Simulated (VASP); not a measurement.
# InP (zinc blende type) in VASP: a series of runs

Runs on InP (zinc blende type). Level: PBE. Tasks: single point.

All numbers are computed with VASP 6.6.1; they aren't measurements. Logs are shortened: lines on timing, memory, paths and dates and some standing lists are left out, and cuts for length are marked.

## 1. The cell of the first run

The structure is trigonal, space group R3m (No. 160). The conventional cell has a = 4.214 Å, b = 4.214 Å, c = 10.323 Å, α = 90.00°, β = 90.00°, γ = 120.00°. In (site symmetry 3m) has 4 P at 2.52 to 2.60 Å within 3.3 Å. Within 3.3 Å of P (site symmetry 3m) lie 4 In at 2.52 to 2.60 Å.

## 2. Single point, PBE

INCAR reads:

```
SYSTEM = InP
ALGO = Normal
EDIFF = 1E-6
ENCUT = 520
GGA = PE
ISIF = 2
ISMEAR = -1
LASPH = .TRUE.
LCHARG = .FALSE.
LREAL = .FALSE.
LWAVE = .FALSE.
NBANDS = 16
NELM = 60
PREC = Accurate
SIGMA = 0.05
```

KPOINTS reads:

```
k-points
0
G
  4 4 4
  0 0 0
```

POSCAR reads:

```
InP
1.0
    0.0000000000      2.9800000000      2.9800000000
    2.9800000000      0.0000000000      2.9800000000
    2.9800000000      2.9800000000      0.0000000000
In P
1 1
Direct
    0.0058122510      0.0058122510      0.0058122510
    0.2500000000      0.2500000000      0.2500000000
```

Potentials or basis: VASP PAW PBE potentials, release 64 (In_d, P).

Launch:

```
> cat potpaw_PBE.64/In_d/POTCAR potpaw_PBE.64/P/POTCAR > POTCAR
> mpirun -np 1 vasp_std > vasp.out
```

OUTCAR:

```text
SYSTEM = InP
   EDIFF = 1E-6
   ENCUT = 520
   GGA = PE
   ISIF = 2
   ISMEAR = -1
   LASPH = .TRUE.
   LREAL = .FALSE.
   NELM = 60
   PREC = Accurate

 ion  position               nearest neighbor table
   1  0.006  0.006  0.006-   2 2.52   2 2.60   2 2.60   2 2.60
   2  0.250  0.250  0.250-   1 2.52   1 2.60   1 2.60   1 2.60

  LATTYP: Found a face centered cubic cell.
 ALAT       =     5.9600000000

  Lattice vectors:

 A1 = (   0.0000000000,   2.9800000000,   2.9800000000)
 A2 = (   2.9800000000,   0.0000000000,   2.9800000000)
 A3 = (   2.9800000000,   2.9800000000,   0.0000000000)

Analysis of symmetry for initial positions (statically):
=====================================================================
 Subroutine PRICEL returns:
 Original cell was already a primitive cell.

 Routine SETGRP: Setting up the symmetry group for a
 face centered cubic supercell.

 Subroutine GETGRP returns: Found  6 space group operations
 (whereof  6 operations were pure point group operations)
 out of a pool of 48 trial point group operations.

The static configuration has the point symmetry C_3v.

Analysis of symmetry for dynamics (positions and initial velocities):
=====================================================================
 Subroutine PRICEL returns:
 Original cell was already a primitive cell.

 Routine SETGRP: Setting up the symmetry group for a
 face centered cubic supercell.

 Subroutine GETGRP returns: Found  6 space group operations
 (whereof  6 operations were pure point group operations)
 out of a pool of 48 trial point group operations.

The dynamic configuration has the point symmetry C_3v.

 Subroutine INISYM returns: Found  6 space group operations
 (whereof  6 operations are pure point group operations),
 and found     1 'primitive' translations

----------------------------------------------------------------------------------------

                                     Primitive cell

  volume of cell :      52.9272

  direct lattice vectors                    reciprocal lattice vectors
     0.000000000  2.980000000  2.980000000    -0.167785235  0.167785235  0.167785235
     2.980000000  0.000000000  2.980000000     0.167785235 -0.167785235  0.167785235
     2.980000000  2.980000000  0.000000000     0.167785235  0.167785235 -0.167785235

  length of vectors
     4.214356416  4.214356416  4.214356416     0.290612552  0.290612552  0.290612552

  position of ions in fractional coordinates (direct lattice)
     0.005812251  0.005812251  0.005812251
     0.250000000  0.250000000  0.250000000

  ion indices of the primitive-cell ions
   primitive index   ion index
                 1           1
                 2           2

----------------------------------------------------------------------------------------

 KPOINTS: k-points

Automatic generation of k-mesh.
 Grid dimensions read from file:
 generate k-points for:    4    4    4

 Generating k-lattice:

  Cartesian coordinates                     Fractional coordinates (reciprocal lattice)
    -0.041946309  0.041946309  0.041946309     0.250000000  0.000000000  0.000000000
     0.041946309 -0.041946309  0.041946309     0.000000000  0.250000000  0.000000000
     0.041946309  0.041946309 -0.041946309     0.000000000  0.000000000  0.250000000

  Length of vectors
     0.072653138  0.072653138  0.072653138

  Shift w.r.t. Gamma in fractional coordinates (k-lattice)
     0.000000000  0.000000000  0.000000000

 Subroutine IBZKPT returns following result:
 ===========================================

 Found     13 irreducible k-points:

 Following reciprocal coordinates:
            Coordinates               Weight
  0.000000  0.000000  0.000000      1.000000
  0.250000  0.000000  0.000000      6.000000
  0.250000  0.250000  0.250000      2.000000
  0.500000  0.000000  0.000000      3.000000
  0.500000  0.500000  0.500000      1.000000
  0.250000  0.250000  0.000000      6.000000
  0.500000  0.250000  0.000000     12.000000
  0.250000  0.250000 -0.250000      6.000000
  0.500000  0.250000  0.500000      6.000000
 -0.250000  0.250000  0.000000      6.000000
  0.250000  0.250000  0.500000      6.000000
  0.500000  0.500000  0.000000      3.000000
 -0.250000  0.500000  0.250000      6.000000
   k-points           NKPTS =     13   k-points in BZ     NKDIM =     13   number of bands    NBANDS=     16
   number of dos      NEDOS =    301   number of ions     NIONS =      2
   total plane-waves  NPLWV =  32768
   dimension x,y,z NGX =    32 NGY =   32 NGZ =   32
   dimension x,y,z NGXF=    64 NGYF=   64 NGZF=   64
   ions per type =               1   1
   NGX,Y,Z   is equivalent  to a cutoff of  12.62, 12.62, 12.62 a.u.
   NGXF,Y,Z  is equivalent  to a cutoff of  25.25, 25.25, 25.25 a.u.
 SYSTEM =  InP
   PREC   = accura    normal or accurate (medium, high low for compatibility)
   ISTART =      0    job   : 0-new  1-cont  2-samecut
   ICHARG =      2    charge: 1-file 2-atom 10-const
   ISPIN  =      1    spin polarized calculation?
   LNONCOLLINEAR =      F non collinear calculations
   LSORBIT =      F    spin-orbit coupling
   LASPH  =      T    aspherical Exc in radial PAW
   ENCUT  =  520.0 eV  38.22 Ry    6.18 a.u.   7.84  7.84  7.84*2*pi/ulx,y,z
   NELM   =     60;   NELMIN=  2; NELMDL= -5     # of ELM steps
   EDIFF  = 0.1E-05   stopping-criterion for ELM
   LREAL  =      F    real-space projection
   EDIFFG = 0.1E-04   stopping-criterion for IOM
   NSW    =      0    number of steps for IOM
   IBRION =     -1    ionic relax: 0-MD 1-quasi-New 2-CG
   NFREE  =      0    steps in history (QN), initial steepest desc. (CG)
   ISIF   =      2    stress and relaxation
   ISYM   =      2    0-nonsym 1-usesym 2-fastsym
   POTIM  = 0.5000    time-step for ionic-motion
   TEBEG  =    0.0;   TEEND  =   0.0 temperature during run
   PSTRESS=    0.0 pullay stress
   NELECT =      18.0000    total number of electrons
   NUPDOWN=      -1.0000    fix difference up-down
   EMIN   =  10.00;   EMAX   =-10.00  energy-range for DOS
   EFERMI =   0.00;   METHOD = LEGACY
   ISMEAR =    -1;   SIGMA  =   0.05  broadening in eV -4-tet -1-fermi 0-gaus
   EFERMI_NEDOS =   21; number of points for ismear=-14 and -15
   IALGO  =     38    algorithm
   IMIX   =      4    mixing-type and parameters
     AMIX     =   0.40;   BMIX     =  1.00
     AMIX_MAG =   1.60;   BMIX_MAG =  1.00
  volume/ion in A,a.u.               =      26.46       178.59
  Fermi-wavevector in a.u.,A,eV,Ry     =   1.142719  2.159426 17.766575  1.305806
  Thomas-Fermi vector in A             =   2.279416
   LORBIT       =      0    0 simple, 1 ext, 2 COOP (PROOUT), +10 PAW based schemes
   GGA     = PE    functional components
   LHFCALC =     F    Hartree Fock is set to
   AEXX    =    0.0000 exact exchange contribution
   IVDW    =     0    specifies the selected vdW correction
   LEPSILON=     F    determine dielectric tensor
   LRPA    =     F    only Hartree local field effects (RPA)
 non-spin polarized calculation
  energy-cutoff  :      520.00
  volume of cell :       52.93
 maximum number of plane-waves:      1458
   NGX = 15   NGY = 15   NGZ = 15

 number of electron      18.0000001 magnetization

 Free energy of the ion-electron system (eV)
  ---------------------------------------------------
  ext. energy  EPLUGINS =         0.00000000
  ---------------------------------------------------
  free energy    TOTEN  =        -8.28632285 eV

  energy without entropy =       -8.28577966  energy(sigma->0) =       -8.28605125

 E-fermi :   4.9604     XC(G=0):  -9.0424

 val. band max:        4.7619625305   @ k =   0.0000   0.0000   0.0000
 cond. band min:       5.1227735019   @ k =   0.0000   0.0000   0.0000
 fundamental gap:      0.3608109714
 Fermi energy:         4.9604318985

 k-point     1 :       0.0000    0.0000    0.0000
  band No.  band energies     occupation
      1      -9.4687      2.00000
      2      -9.4455      2.00000
      3      -9.4455      2.00000
      4      -9.3255      2.00000
      5      -9.3255      2.00000
      6      -6.4900      2.00000
[... 8 lines left out ...]
     15      14.0400      0.00000
     16      14.0400      0.00000

 k-point     2 :       0.2500    0.0000    0.0000
  band No.  band energies     occupation
      1      -9.5015      2.00000
      2      -9.4411      2.00000
      3      -9.4280      2.00000
      4      -9.3232      2.00000
      5      -9.3228      2.00000
      6      -5.8722      2.00000
[... 8 lines left out ...]
     15      13.2718      0.00000
     16      13.7008      0.00000

 k-point     3 :       0.2500    0.2500    0.2500
  band No.  band energies     occupation
      1      -9.5141      2.00000
      2      -9.4246      2.00000
      3      -9.4246      2.00000
      4      -9.3235      2.00000
      5      -9.3235      2.00000
      6      -5.8562      2.00000
[... 8 lines left out ...]
     15      13.1581      0.00000
     16      13.7328      0.00000

 k-point     4 :       0.5000    0.0000    0.0000
  band No.  band energies     occupation
      1      -9.5466      2.00000
      2      -9.4272      2.00000
      3      -9.4170      2.00000
      4      -9.3148      2.00000
      5      -9.3133      2.00000
      6      -4.9423      2.00000
[... 8 lines left out ...]
     15      15.1053      0.00000
     16      15.2974      0.00000
[... 115 lines left out ...]
 k-point    11 :       0.2500    0.2500    0.5000
  band No.  band energies     occupation
      1      -9.5485      2.00000
      2      -9.4133      2.00000
      3      -9.4011      2.00000
      4      -9.3265      2.00000
      5      -9.3207      2.00000
      6      -5.0154      2.00000
[... 8 lines left out ...]
     15      14.7745      0.00000
     16      16.2567      0.00000

 k-point    12 :       0.5000    0.5000    0.0000
  band No.  band energies     occupation
      1      -9.6063      2.00000
      2      -9.3716      2.00000
      3      -9.3664      2.00000
      4      -9.3585      2.00000
      5      -9.2961      2.00000
      6      -4.3236      2.00000
[... 8 lines left out ...]
     15      15.4149      0.00000
     16      16.3207      0.00000

 k-point    13 :      -0.2500    0.5000    0.2500
  band No.  band energies     occupation
      1      -9.5773      2.00000
      2      -9.4031      2.00000
      3      -9.3706      2.00000
      4      -9.3419      2.00000
      5      -9.3125      2.00000
      6      -4.2608      2.00000
[... 8 lines left out ...]
     15      15.7859      0.00000
     16      16.4850      0.00000

------------------------ aborting loop because EDIFF is reached ----------------------------------------

  FORCE on cell =-STRESS in cart. coord.  units (eV):
  Direction    XX          YY          ZZ          XY          YZ          ZX
  --------------------------------------------------------------------------------------
  -------------------------------------------------------------------------------------
  Total        0.0565240      0.0565240      0.0565240      0.2516224      0.2516224      0.2516224
  in kB        1.7110588      1.7110588      1.7110588      7.6169500      7.6169500      7.6169500
  external PRESSURE =       1.7110588 kB  Pullay stress =       0.0000000 kB

 VOLUME and BASIS-vectors are now :
 -----------------------------------------------------------------------------
  energy-cutoff  :      520.00
  volume of cell :       52.93
      direct lattice vectors                 reciprocal lattice vectors
     0.000000000  2.980000000  2.980000000    -0.167785235  0.167785235  0.167785235
     2.980000000  0.000000000  2.980000000     0.167785235 -0.167785235  0.167785235
     2.980000000  2.980000000  0.000000000     0.167785235  0.167785235 -0.167785235

 POSITION                                       TOTAL-FORCE (eV/Angst)
 -----------------------------------------------------------------------------------
      0.03464      0.03464      0.03464        -0.277991     -0.277991     -0.277991
      1.49000      1.49000      1.49000         0.277991      0.277991      0.277991
 -----------------------------------------------------------------------------------
    total drift:                                0.000078      0.000078      0.000078

  FREE ENERGIE OF THE ION-ELECTRON SYSTEM (eV)
  ---------------------------------------------------
  free  energy   TOTEN  =        -8.2863228492 eV

  energy  without entropy=       -8.2857796590  energy(sigma->0) =       -8.28605125
```

It took 4.6 s on 1 thread of Intel Xeon 6975P-C (Granite Rapids), shared host; peak memory 0.17 GiB.

Results:

```
Free energy            : -8.2863 eV
Pressure               : 0.2 GPa
Largest force          : 0.481 eV/Å
Band gap on the k mesh : 0.36 eV, direct
```

Forces in eV/Å, atoms in the order of the input:
```
In  -0.278 -0.278 -0.278
P    0.278  0.278  0.278
```

Levels at points of the mesh, in eV from the valence-band top:
```tsv
k point	band 6	band 7	band 8	band 9	band 10	band 11	band 12	band 13
(0.00, 0.00, 0.00)	-11.25	-0.20	0.00	0.00	0.36	3.95	3.95	4.09
(0.50, 0.00, 0.00)	-9.70	-5.50	-1.08	-0.86	1.26	4.51	4.86	6.89
(0.50, 0.50, 0.50)	-9.63	-5.74	-0.96	-0.96	1.41	4.78	4.78	6.96
(0.50, 0.50, 0.00)	-9.09	-5.63	-2.26	-2.20	1.74	2.19	8.84	9.12
```

Caveat: the k points lie up to 0.46 Å⁻¹ apart; spin-orbit coupling is left out, which moves the levels of the heavy elements.

## 3. Single point, PBE

INCAR reads:

```
PREC = Accurate
ENCUT = 520
EDIFF = 1E-6
ISMEAR = -1
SIGMA = 0.02
LREAL = F
LASPH = T
NELM = 80
ALGO = Normal
ISIF = 2
LWAVE = F
LCHARG = F
GGA = PE
NBANDS = 16
```

KPOINTS reads:

```
regular mesh
0
Gamma
  6 6 6
```

Edit POSCAR of step 2 so:

```diff
@@ -8,3 +8,3 @@
 Direct
-    0.0058122510      0.0058122510      0.0058122510
+    0.0000000000      0.0000000000      0.0000000000
     0.2500000000      0.2500000000      0.2500000000
```

Potentials or basis: VASP PAW PBE potentials, release 64 (In_d, P).

Launch:

```
> cat potpaw_PBE.64/In_d/POTCAR potpaw_PBE.64/P/POTCAR > POTCAR
> mpirun -np 1 vasp_std > vasp.out
```

OUTCAR:

```text
PREC = Accurate
   ENCUT = 520
   EDIFF = 1E-6
   ISMEAR = -1
   LREAL = F
   LASPH = T
   NELM = 80
   ISIF = 2
   GGA = PE

 ion  position               nearest neighbor table
   1  0.000  0.000  0.000-   2 2.58   2 2.58   2 2.58   2 2.58
   2  0.250  0.250  0.250-   1 2.58   1 2.58   1 2.58   1 2.58

  LATTYP: Found a face centered cubic cell.
 ALAT       =     5.9600000000

  Lattice vectors:

[... 476 lines left out ...]
     15      15.7293      0.00000
     16      16.3933      0.00000

------------------------ aborting loop because EDIFF is reached ----------------------------------------

  FORCE on cell =-STRESS in cart. coord.  units (eV):
  Direction    XX          YY          ZZ          XY          YZ          ZX
  --------------------------------------------------------------------------------------
  -------------------------------------------------------------------------------------
  Total       -0.0278092     -0.0278092     -0.0278092      0.0000000      0.0000000     -0.0000000
  in kB       -0.8418224     -0.8418224     -0.8418224      0.0000000      0.0000000     -0.0000000
  external PRESSURE =      -0.8418224 kB  Pullay stress =       0.0000000 kB

 VOLUME and BASIS-vectors are now :
 -----------------------------------------------------------------------------
  energy-cutoff  :      520.00
  volume of cell :       52.93
      direct lattice vectors                 reciprocal lattice vectors
     0.000000000  2.980000000  2.980000000    -0.167785235  0.167785235  0.167785235
     2.980000000  0.000000000  2.980000000     0.167785235 -0.167785235  0.167785235
     2.980000000  2.980000000  0.000000000     0.167785235  0.167785235 -0.167785235

 POSITION                                       TOTAL-FORCE (eV/Angst)
 -----------------------------------------------------------------------------------
      0.00000      0.00000      0.00000         0.000000      0.000000      0.000000
      1.49000      1.49000      1.49000        -0.000000     -0.000000     -0.000000
 -----------------------------------------------------------------------------------
    total drift:                               -0.000000     -0.000000     -0.000000

  FREE ENERGIE OF THE ION-ELECTRON SYSTEM (eV)
  ---------------------------------------------------
  free  energy   TOTEN  =        -8.3954297280 eV

  energy  without entropy=       -8.3954295841  energy(sigma->0) =       -8.39542966
```

It took 5.1 s on 1 thread of Intel Xeon 6975P-C (Granite Rapids), shared host; peak memory 0.17 GiB.

What came out:

```
Free energy            : -8.3954 eV
Pressure               : -0.1 GPa
Band gap on the k mesh : 0.44 eV, direct
```

Caveat: spin-orbit coupling is left out, which moves the levels of the heavy elements.
